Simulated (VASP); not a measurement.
Set up this calculation in VASP 6.6.1, as the native input.

| Quantity | Value |
| --- | --- |
| Task | single point |
| Functional | PBE |
| Potentials or basis | VASP PAW PBE potentials, release 64 (K_sv) |
| Cutoff | 500 eV |
| k mesh | 6 × 6 × 6 |
| Occupations | fermi-dirac, width 0.1 eV |
| Spin | no spin polarisation |
| Dipole correction | no |
| Further INCAR settings | ALGO = Normal; EDIFF = 1e-06; NBANDS = 10 |

The structure of K lies in POSCAR:

```
K
1.0
   -2.6475985358      2.6475985358      2.6475985358
    2.6475985358     -2.6475985358      2.6475985358
    2.6475985358      2.6475985358     -2.6475985358
K
1
Direct
    0.0000000000      0.0000000000      0.0000000000
```

The input as run:

INCAR

```
PREC = Accurate
ENCUT = 500
EDIFF = 1E-6
ISMEAR = -1
SIGMA = 0.1
LREAL = False
LASPH = True
NELM = 120
ALGO = Normal
ISIF = 2
LWAVE = False
LCHARG = False
GGA = PE
NBANDS = 10
GGA_COMPAT = False
```

KPOINTS

```
regular mesh
0
Gamma
  6 6 6
```

Potentials or basis: VASP PAW PBE potentials, release 64 (K_sv).

The run is started by

```console
$ cat potpaw_PBE.64/K_sv/POTCAR > POTCAR
$ mpirun -np 1 vasp_std > vasp.out
```

Results of the run:

| Item | Value |
| --- | --- |
| Pressure | 0.0 GPa |
| Band gap on the k mesh | zero (an odd number of electrons rules out a gap without spin polarisation) |

Run time: 8 s on 1 thread of Intel(R) Xeon(R) Platinum 8259CL CPU @ 2.50GHz (Skylake/Cascade Lake), on a shared host, peak memory 0.19 GiB.
